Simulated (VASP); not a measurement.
Input of a VASP 6.6.1 run:

POSCAR

```
GaAs
1.0
    0.0000000000      2.8750000000      2.8750000000
    2.8750000000      0.0000000000      2.8750000000
    2.8750000000      2.8750000000      0.0000000000
Ga As
1 1
Direct
    0.0060245245      0.0060245245      0.0060245245
    0.2500000000      0.2500000000      0.2500000000
```

File INCAR.step1:

```
PREC     = Accurate       # precision mode
ENCUT    = 520            # plane-wave cutoff, eV
EDIFF    = 1E-5           # SCF threshold, eV
ISMEAR   = -1             # smearing method
SIGMA    = 0.05           # smearing width, eV
LREAL    = False          # projectors in reciprocal space
LASPH    = True           # aspherical terms in the spheres
NELM     = 100            # most SCF steps
ALGO     = Normal         # electronic algorithm
ISIF     = 2              # what is computed and relaxed
LWAVE    = True           # write WAVECAR
LCHARG   = False          # write CHGCAR
NBANDS   = 16             # bands
GGA      = PE             # functional
```

The input INCAR.step2:

```
PREC     = Accurate       # precision mode
ENCUT    = 520            # plane-wave cutoff, eV
EDIFF    = 1E-6           # SCF threshold, eV
ISMEAR   = -1             # smearing method
SIGMA    = 0.05           # smearing width, eV
LREAL    = False          # projectors in reciprocal space
LASPH    = True           # aspherical terms in the spheres
NELM     = 100            # most SCF steps
ALGO     = Normal         # electronic algorithm
ISIF     = 2              # what is computed and relaxed
LWAVE    = False          # write WAVECAR
LCHARG   = False          # write CHGCAR
GGA      = PE             # functional
LHFCALC  = True           # exact exchange
HFSCREEN = 0.2079         # screening, 1/A
PRECFOCK = Normal       
NBANDS   = 16             # bands
ISTART   = 1
```

KPOINTS

```
Automatic mesh
0
Gamma
  4 4 4
```

Potentials or basis: VASP PAW PBE potentials, release 64 (Ga_d, As).

Run with:

```bash
$ cat potpaw_PBE.64/Ga_d/POTCAR potpaw_PBE.64/As/POTCAR > POTCAR
$ cp INCAR.step1 INCAR
$ mpirun -np 1 vasp_std > vasp.out
$ cp INCAR.step2 INCAR
$ mpirun -np 1 vasp_std > vasp.out
```

Estimate the largest force.

0.584 eV/Å.

Estimate the pressure.

-2.2 GPa.

What does it give for the band gap on the k mesh?

0.93 eV.

Forces on the atoms (eV/Å):
```
Ga  -0.337 -0.337 -0.337
As   0.337  0.337  0.337
```

Caveat: the k points lie up to 0.47 Å⁻¹ apart; the PAW data sets were made with another functional, which shifts forces and pressure a little.

Cost: the HSE06 single point behind this (2 atoms in its input) took 16 min on one MPI rank of AMD EPYC 7R13. The host was shared with other jobs, which can slow a run.
